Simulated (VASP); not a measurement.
# HfSiO4 (I4_1/amd) in VASP: single point with PBE

Aim: the single point of HfSiO4 with PBE.

Everything below comes from runs of VASP 6.6.1. Logs are shortened: lines on timing, memory, paths and dates and some standing lists are left out, and cuts for length are marked.

## Step 1: The cell of the first run

Symmetry: I4_1/amd, No. 141, tetragonal system. The conventional cell has a = 6.647 Å, b = 6.647 Å, c = 6.015 Å, α = 90.00°, β = 90.00°, γ = 90.00°. Hf (site symmetry -4m2) has 8 O at 2.14 to 2.28 Å within 2.8 Å. Si (site symmetry -4m2) has 4 O at 1.64 Å within 2.2 Å. Within 2.3 Å of O (site symmetry m) lie 1 Si at 1.64 Å and 2 Hf at 2.14 to 2.28 Å.

## Step 2: Single point, PBE

Input file INCAR:

```
SYSTEM = HfSiO4
PREC     = Accurate       ! precision mode
ENCUT    = 600            ! plane-wave cutoff, eV
EDIFF    = 1E-6           ! SCF threshold, eV
ISMEAR   = -1             ! smearing method
SIGMA    = 0.01           ! smearing width, eV
LREAL    = Auto         
LASPH    = .True.         ! aspherical terms in the spheres
NELM     = 120            ! most SCF steps
ALGO     = Normal         ! electronic algorithm
ISIF     = 2              ! what is computed and relaxed
LWAVE    = .False.        ! write WAVECAR
LCHARG   = .False.        ! write CHGCAR
GGA      = PE             ! functional
NBANDS   = 358            ! bands
GGA_COMPAT= .False.
```

Input file KPOINTS:

```
Automatic mesh
0
Gamma
  1 1 1
  0 0 0
```

Input file POSCAR:

```
HfSiO4
1.0
   -6.6465279200      6.6465279200      6.0147349600
    6.6465279200     -6.6465279200      6.0147349600
    6.6465279200      6.6465279200     -6.0147349600
Hf Si O
16 16 64
Direct
    0.0000000000      0.0000000000      0.0000000000
    0.3750000000      0.1250000000      0.2500000000
    0.0000000000      0.0000000000      0.5000000000
    0.3750000000      0.1250000000      0.7500000000
    0.0000000000      0.5000000000      0.0000000000
    0.3750000000      0.6250000000      0.2500000000
    0.0000000000      0.5000000000      0.5000000000
    0.3750000000      0.6250000000      0.7500000000
    0.5000000000      0.0000000000      0.0000000000
    0.8750000000      0.1250000000      0.2500000000
    0.5000000000      0.0000000000      0.5000000000
    0.8750000000      0.1250000000      0.7500000000
    0.5000000000      0.5000000000      0.0000000000
    0.8750000000      0.6250000000      0.2500000000
    0.5000000000      0.5000000000      0.5000000000
    0.8750000000      0.6250000000      0.7500000000
    0.1250000000      0.3750000000      0.2500000000
    0.2500000000      0.2500000000      0.0000000000
    0.1250000000      0.3750000000      0.7500000000
    0.2500000000      0.2500000000      0.5000000000
    0.1250000000      0.8750000000      0.2500000000
    0.2500000000      0.7500000000      0.0000000000
    0.1250000000      0.8750000000      0.7500000000
    0.2500000000      0.7500000000      0.5000000000
    0.6250000000      0.3750000000      0.2500000000
    0.7500000000      0.2500000000      0.0000000000
    0.6250000000      0.3750000000      0.7500000000
    0.7500000000      0.2500000000      0.5000000000
    0.6250000000      0.8750000000      0.2500000000
    0.7500000000      0.7500000000      0.0000000000
    0.6250000000      0.8750000000      0.7500000000
    0.7500000000      0.7500000000      0.5000000000
    0.0673650050      0.1594552513      0.4079097538
    0.0344552512      0.3765454975      0.3420902462
    0.0344552512      0.1923650050      0.1579097538
    0.2515454975      0.1594552513      0.0920902462
    0.3405447488      0.2484545025      0.4079097538
    0.3076349950      0.4655447488      0.3420902462
    0.1234545025      0.4655447488      0.1579097538
    0.3405447488      0.4326349950      0.0920902462
    0.0673650050      0.1594552513      0.9079097538
    0.0344552512      0.3765454975      0.8420902462
    0.0344552512      0.1923650050      0.6579097538
    0.2515454975      0.1594552513      0.5920902462
    0.3405447488      0.2484545025      0.9079097538
    0.3076349950      0.4655447488      0.8420902462
    0.1234545025      0.4655447488      0.6579097538
    0.3405447488      0.4326349950      0.5920902462
    0.0673650050      0.6594552512      0.4079097538
    0.0344552512      0.8765454975      0.3420902462
    0.0344552512      0.6923650050      0.1579097538
    0.2515454975      0.6594552512      0.0920902462
    0.3405447488      0.7484545025      0.4079097538
    0.3076349950      0.9655447488      0.3420902462
    0.1234545025      0.9655447488      0.1579097538
    0.3405447488      0.9326349950      0.0920902462
    0.0673650050      0.6594552512      0.9079097538
    0.0344552512      0.8765454975      0.8420902462
    0.0344552512      0.6923650050      0.6579097538
    0.2515454975      0.6594552512      0.5920902462
    0.3405447488      0.7484545025      0.9079097538
    0.3076349950      0.9655447488      0.8420902462
    0.1234545025      0.9655447488      0.6579097538
    0.3405447488      0.9326349950      0.5920902462
    0.5673650050      0.1594552513      0.4079097538
    0.5344552512      0.3765454975      0.3420902462
    0.5344552512      0.1923650050      0.1579097538
    0.7515454975      0.1594552513      0.0920902462
    0.8405447488      0.2484545025      0.4079097538
    0.8076349950      0.4655447488      0.3420902462
    0.6234545025      0.4655447488      0.1579097538
    0.8405447488      0.4326349950      0.0920902462
    0.5673650050      0.1594552513      0.9079097538
    0.5344552512      0.3765454975      0.8420902462
    0.5344552512      0.1923650050      0.6579097538
    0.7515454975      0.1594552513      0.5920902462
    0.8405447488      0.2484545025      0.9079097538
    0.8076349950      0.4655447488      0.8420902462
    0.6234545025      0.4655447488      0.6579097538
    0.8405447488      0.4326349950      0.5920902462
    0.5673650050      0.6594552512      0.4079097538
    0.5344552512      0.8765454975      0.3420902462
    0.5344552512      0.6923650050      0.1579097538
    0.7515454975      0.6594552512      0.0920902462
    0.8405447488      0.7484545025      0.4079097538
    0.8076349950      0.9655447488      0.3420902462
    0.6234545025      0.9655447488      0.1579097538
    0.8405447488      0.9326349950      0.0920902462
    0.5673650050      0.6594552512      0.9079097538
    0.5344552512      0.8765454975      0.8420902462
    0.5344552512      0.6923650050      0.6579097538
    0.7515454975      0.6594552512      0.5920902462
    0.8405447488      0.7484545025      0.9079097538
    0.8076349950      0.9655447488      0.8420902462
    0.6234545025      0.9655447488      0.6579097538
    0.8405447488      0.9326349950      0.5920902462
```

Potentials or basis: VASP PAW PBE potentials, release 64 (Hf_pv, Si, O).

Command:

```
cat potpaw_PBE.64/Hf_pv/POTCAR potpaw_PBE.64/Si/POTCAR potpaw_PBE.64/O/POTCAR > POTCAR
mpirun -np 1 vasp_gam > vasp.out
```

OUTCAR:

```text
SYSTEM = HfSiO4
   PREC = Accurate
   ENCUT = 600
   EDIFF = 1E-6
   ISMEAR = -1
   LREAL = Auto
   LASPH = .True.
   NELM = 120
   ISIF = 2
   GGA = PE

 ion  position               nearest neighbor table
   1  0.000  0.000  0.000-  55 2.14  58 2.14  35 2.14  94 2.14  88 2.28  93 2.28  41 2.28  36 2.28
                            18 3.01  30 3.01  12 3.65  16 3.65   2 3.65  10 3.65
   2  0.375  0.125  0.250-  65 2.14  37 2.14  56 2.14  36 2.14  54 2.28  67 2.28  66 2.28  55 2.28
                            21 3.01  25 3.01  11 3.65  15 3.65   1 3.65   9 3.65
   3  0.000  0.000  0.500-  50 2.14  63 2.14  43 2.14  86 2.14  96 2.28  85 2.28  33 2.28  44 2.28
                            20 3.01  32 3.01  12 3.65  14 3.65   4 3.65  10 3.65
   4  0.375  0.125  0.750-  73 2.14  45 2.14  64 2.14  44 2.14  62 2.28  75 2.28  74 2.28  63 2.28
                            23 3.01  27 3.01  11 3.65  13 3.65   3 3.65   9 3.65
   5  0.000  0.500  0.000-  39 2.14  42 2.14  51 2.14  78 2.14  72 2.28  57 2.28  77 2.28  52 2.28
                            22 3.01  26 3.01  14 3.65  16 3.65   6 3.65  12 3.65
   6  0.375  0.625  0.250-  52 2.14  53 2.14  40 2.14  81 2.14  38 2.28  83 2.28  82 2.28  39 2.28
                            17 3.01  29 3.01  13 3.65  15 3.65   5 3.65  11 3.65
   7  0.000  0.500  0.500-  34 2.14  47 2.14  59 2.14  70 2.14  49 2.28  80 2.28  60 2.28  69 2.28
                            24 3.01  28 3.01  14 3.65  16 3.65   8 3.65  10 3.65
   8  0.375  0.625  0.750-  60 2.14  61 2.14  48 2.14  89 2.14  46 2.28  91 2.28  90 2.28  47 2.28
                            19 3.01  31 3.01  13 3.65  15 3.65   7 3.65   9 3.65
   9  0.500  0.000  0.000-  87 2.14  90 2.14  62 2.14  67 2.14  56 2.28  61 2.28  73 2.28  68 2.28
[... 102 lines left out ...]
 A1 = (  -6.6465279200,   6.6465279200,   6.0147349600)
 A2 = (   6.6465279200,  -6.6465279200,   6.0147349600)
 A3 = (   6.6465279200,   6.6465279200,  -6.0147349600)

Analysis of symmetry for initial positions (statically):
=====================================================================
 Subroutine PRICEL returns following result:

  LATTYP: Found a body centered tetragonal cell.
 ALAT       =     6.6465279200
 C/A-ratio  =     0.9049439094

  Lattice vectors:

 A1 = (  -3.3232639600,   3.3232639600,   3.0073674800)
 A2 = (   3.3232639600,  -3.3232639600,   3.0073674800)
 A3 = (   3.3232639600,   3.3232639600,  -3.0073674800)

   8 primitive cells build up your supercell.

 Routine SETGRP: Setting up the symmetry group for a
 body centered tetragonal supercell.

 Subroutine GETGRP returns: Found 16 space group operations
 (whereof  8 operations were pure point group operations)
 out of a pool of 16 trial point group operations.

The static configuration has the point symmetry D_2d.
 The point group associated with its full space group is D_4h.

Analysis of symmetry for dynamics (positions and initial velocities):
=====================================================================
 Subroutine PRICEL returns following result:

  LATTYP: Found a body centered tetragonal cell.
 ALAT       =     6.6465279200
 C/A-ratio  =     0.9049439094

  Lattice vectors:

 A1 = (  -3.3232639600,   3.3232639600,   3.0073674800)
[... 96 lines left out ...]
   ions per type =              16  16  64
   NGX,Y,Z   is equivalent  to a cutoff of  13.41, 13.41, 13.41 a.u.
   NGXF,Y,Z  is equivalent  to a cutoff of  26.82, 26.82, 26.82 a.u.
 SYSTEM =  HfSiO4
   PREC   = accura    normal or accurate (medium, high low for compatibility)
   ISTART =      0    job   : 0-new  1-cont  2-samecut
   ICHARG =      2    charge: 1-file 2-atom 10-const
   ISPIN  =      1    spin polarized calculation?
   LNONCOLLINEAR =      F non collinear calculations
   LSORBIT =      F    spin-orbit coupling
   LASPH  =      T    aspherical Exc in radial PAW
   ENCUT  =  600.0 eV  44.10 Ry    6.64 a.u.  22.29 22.29 22.29*2*pi/ulx,y,z
   NELM   =    120;   NELMIN=  2; NELMDL= -5     # of ELM steps
   EDIFF  = 0.1E-05   stopping-criterion for ELM
   LREAL  =      T    real-space projection
   EDIFFG = 0.1E-04   stopping-criterion for IOM
   NSW    =      0    number of steps for IOM
   IBRION =     -1    ionic relax: 0-MD 1-quasi-New 2-CG
   NFREE  =      0    steps in history (QN), initial steepest desc. (CG)
   ISIF   =      2    stress and relaxation
   ISYM   =      2    0-nonsym 1-usesym 2-fastsym
   POTIM  = 0.5000    time-step for ionic-motion
   TEBEG  =    0.0;   TEEND  =   0.0 temperature during run
   PSTRESS=    0.0 pullay stress
   NELECT =     608.0000    total number of electrons
   NUPDOWN=      -1.0000    fix difference up-down
   EMIN   =  10.00;   EMAX   =-10.00  energy-range for DOS
   EFERMI =   0.00;   METHOD = LEGACY
   ISMEAR =    -1;   SIGMA  =   0.01  broadening in eV -4-tet -1-fermi 0-gaus
   EFERMI_NEDOS =   21; number of points for ismear=-14 and -15
   IALGO  =     38    algorithm
   IMIX   =      4    mixing-type and parameters
     AMIX     =   0.40;   BMIX     =  1.00
     AMIX_MAG =   1.60;   BMIX_MAG =  1.00
  volume/ion in A,a.u.               =      11.07        74.71
  Fermi-wavevector in a.u.,A,eV,Ry     =   1.359004  2.568145 25.128478  1.846891
  Thomas-Fermi vector in A             =   2.485789
   LORBIT       =      0    0 simple, 1 ext, 2 COOP (PROOUT), +10 PAW based schemes
   GGA     = PE    functional components
   LHFCALC =     F    Hartree Fock is set to
   AEXX    =    0.0000 exact exchange contribution
   IVDW    =     0    specifies the selected vdW correction
   LEPSILON=     F    determine dielectric tensor
   LRPA    =     F    only Hartree local field effects (RPA)
 non-spin polarized calculation
  energy-cutoff  :      600.00
  volume of cell :     1062.84
 maximum number of plane-waves:     17739
 NGX is ok and might be reduce to    90
   NGX = 45   NGY = 45   NGZ = 45

 number of electron     608.0000107 magnetization

 Free energy of the ion-electron system (eV)
  ---------------------------------------------------
  ext. energy  EPLUGINS =         0.00000000
  ---------------------------------------------------
  free energy    TOTEN  =      -869.19906149 eV

  energy without entropy =     -869.19906149  energy(sigma->0) =     -869.19906149

 E-fermi :   3.4197     XC(G=0): -10.9355

 val. band max:        3.0553416743   @ k =   0.0000   0.0000   0.0000
 cond. band min:       8.3275669513   @ k =   0.0000   0.0000   0.0000
 fundamental gap:      5.2722252770
 Fermi energy:         3.4197281152

 k-point     1 :       0.0000    0.0000    0.0000
  band No.  band energies     occupation
      1     -26.4321      2.00000
      2     -26.4321      2.00000
      3     -26.4260      2.00000
      4     -26.4260      2.00000
      5     -26.4260      2.00000
      6     -26.4260      2.00000
[... 308 lines left out ...]
    315       8.7097      0.00000
    316       8.7097      0.00000
 [bands above 316 left out]

------------------------ aborting loop because EDIFF is reached ----------------------------------------

  FORCE on cell =-STRESS in cart. coord.  units (eV):
  Direction    XX          YY          ZZ          XY          YZ          ZX
  --------------------------------------------------------------------------------------
  -------------------------------------------------------------------------------------
  Total      -13.6845339    -13.6845339    -11.1408944      0.0000000      0.0000000      0.0000000
  in kB      -20.6288224    -20.6288224    -16.7943998      0.0000000      0.0000000      0.0000000
  external PRESSURE =     -19.3506816 kB  Pullay stress =       0.0000000 kB

 VOLUME and BASIS-vectors are now :
 -----------------------------------------------------------------------------
  energy-cutoff  :      600.00
  volume of cell :     1062.84
      direct lattice vectors                 reciprocal lattice vectors
    -6.646527920  6.646527920  6.014734960     0.000000000  0.075227247  0.083129182
     6.646527920 -6.646527920  6.014734960     0.075227247  0.000000000  0.083129182
     6.646527920  6.646527920 -6.014734960     0.075227247  0.075227247  0.000000000

 POSITION                                       TOTAL-FORCE (eV/Angst)
 -----------------------------------------------------------------------------------
      0.00000      0.00000      0.00000        -0.000000      0.000000     -0.000000
      0.00000      3.32326      1.50368        -0.000000      0.000000     -0.000000
      3.32326      3.32326     -3.00737        -0.000000      0.000000     -0.000000
      3.32326      6.64653     -1.50368        -0.000000      0.000000     -0.000000
      3.32326     -3.32326      3.00737        -0.000000      0.000000     -0.000000
      3.32326     -0.00000      4.51105        -0.000000      0.000000     -0.000000
[... 88 lines left out ...]
      6.64653      2.09910      5.60026        -0.000000     -0.115354      0.116744
      4.54742      3.32326      7.10394         0.115354      0.000000      0.116744
 -----------------------------------------------------------------------------------
    total drift:                               -0.000004      0.000002     -0.000006

  FREE ENERGIE OF THE ION-ELECTRON SYSTEM (eV)
  ---------------------------------------------------
  free  energy   TOTEN  =      -869.1990614883 eV

  energy  without entropy=     -869.1990614883  energy(sigma->0) =     -869.19906149
```

Run time: 24 min. Hardware: 1 thread of AMD EPYC 7R13, shared host; peak memory 1.4 GiB.

Results:

```
Free energy            : -869.1991 eV
Pressure               : -1.9 GPa
Largest force          : 0.164 eV/Å
Band gap on the k mesh : 5.27 eV
```

Forces in eV/Å, atoms in the order of the input:
```
Hf   0.000  0.000  0.000
Hf   0.000  0.000  0.000
Hf   0.000  0.000  0.000
Hf   0.000  0.000  0.000
Hf   0.000  0.000  0.000
Hf   0.000  0.000  0.000
Hf   0.000  0.000  0.000
Hf   0.000  0.000  0.000
Hf   0.000  0.000  0.000
Hf   0.000  0.000  0.000
Hf   0.000  0.000  0.000
Hf   0.000  0.000  0.000
Hf   0.000  0.000  0.000
Hf   0.000  0.000  0.000
Hf   0.000  0.000  0.000
Hf   0.000  0.000  0.000
Si   0.000  0.000  0.000
Si   0.000  0.000  0.000
Si   0.000  0.000  0.000
Si   0.000  0.000  0.000
Si   0.000  0.000  0.000
Si   0.000  0.000  0.000
Si   0.000  0.000  0.000
Si   0.000  0.000  0.000
Si   0.000  0.000  0.000
Si   0.000  0.000  0.000
Si   0.000  0.000  0.000
Si   0.000  0.000  0.000
Si   0.000  0.000  0.000
Si   0.000  0.000  0.000
Si   0.000  0.000  0.000
Si   0.000  0.000  0.000
O    0.000 -0.115 -0.117
O    0.115  0.000 -0.117
O   -0.115  0.000 -0.117
O    0.000  0.115 -0.117
O   -0.115  0.000  0.117
O    0.000  0.115  0.117
O    0.000 -0.115  0.117
O    0.115  0.000  0.117
O    0.000 -0.115 -0.117
O    0.115  0.000 -0.117
O   -0.115  0.000 -0.117
O    0.000  0.115 -0.117
O   -0.115  0.000  0.117
O    0.000  0.115  0.117
O    0.000 -0.115  0.117
O    0.115  0.000  0.117
O    0.000 -0.115 -0.117
O    0.115  0.000 -0.117
O   -0.115  0.000 -0.117
O    0.000  0.115 -0.117
O   -0.115  0.000  0.117
O    0.000  0.115  0.117
O    0.000 -0.115  0.117
O    0.115  0.000  0.117
O    0.000 -0.115 -0.117
O    0.115  0.000 -0.117
O   -0.115  0.000 -0.117
O    0.000  0.115 -0.117
O   -0.115  0.000  0.117
O    0.000  0.115  0.117
O    0.000 -0.115  0.117
O    0.115  0.000  0.117
O    0.000 -0.115 -0.117
O    0.115  0.000 -0.117
O   -0.115  0.000 -0.117
O    0.000  0.115 -0.117
O   -0.115  0.000  0.117
O    0.000  0.115  0.117
O    0.000 -0.115  0.117
O    0.115  0.000  0.117
O    0.000 -0.115 -0.117
O    0.115  0.000 -0.117
O   -0.115  0.000 -0.117
O    0.000  0.115 -0.117
O   -0.115  0.000  0.117
O    0.000  0.115  0.117
O    0.000 -0.115  0.117
O    0.115  0.000  0.117
O    0.000 -0.115 -0.117
O    0.115  0.000 -0.117
O   -0.115  0.000 -0.117
O    0.000  0.115 -0.117
O   -0.115  0.000  0.117
O    0.000  0.115  0.117
O    0.000 -0.115  0.117
O    0.115  0.000  0.117
O    0.000 -0.115 -0.117
O    0.115  0.000 -0.117
O   -0.115  0.000 -0.117
O    0.000  0.115 -0.117
O   -0.115  0.000  0.117
O    0.000  0.115  0.117
O    0.000 -0.115  0.117
O    0.115  0.000  0.117
```

Levels at points of the mesh, in eV from the valence-band top:
```tsv
k point	band 302	band 303	band 304	band 305	band 306	band 307
(0.00, 0.00, 0.00)	-0.22	-0.22	0.00	5.27	5.27	5.27
```

Caveat: the k points lie up to 0.70 Å⁻¹ apart; spin-orbit coupling is left out, which moves the levels of the heavy elements. A k mesh can miss the band edges.
